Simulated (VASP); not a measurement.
Here is a VASP 6.6.1 calculation.

INCAR

```
SYSTEM = Se
PREC = Accurate
ENCUT = 520
EDIFF = 1E-7
ISMEAR = -1
SIGMA = 0.1
LREAL = .False.
LASPH = .True.
NELM = 60
ALGO = Normal
ISIF = 2
LWAVE = .False.
LCHARG = .True.
GGA = PE
LELF = .True.
LVHAR = .True.
NBANDS = 13
```

Contents of KPOINTS:

```
regular mesh
0
Gamma
  12 12 12
  0 0 0
```

The input POSCAR:

```
Se
1.0
    1.9871542159     -1.1472840215      3.2481029510
    0.0000000000      2.2945680430      3.2481029510
   -1.9871542159     -1.1472840215      3.2481029510
Se
2
Direct
    0.2500000000      0.2500000000      0.2500000000
   -0.2500000000     -0.2500000000     -0.2500000000
```

Potentials or basis: VASP PAW PBE potentials, release 64 (Se).

Launch:

```console
$ cat potpaw_PBE.64/Se/POTCAR > POTCAR
$ mpirun -np 1 vasp_std > vasp.out
```

Q: Estimate the pressure.

A: 1.6 GPa.

Q: What does it give for the band gap on the k mesh?

A: Zero (bands 6 and 7 overlap by 4.80 eV).

Time and hardware: the PBE single point behind this (2 atoms in its input) took 35 s of wall time on one MPI rank of Intel Xeon 8481C. The host was shared with other jobs, which can slow a run.
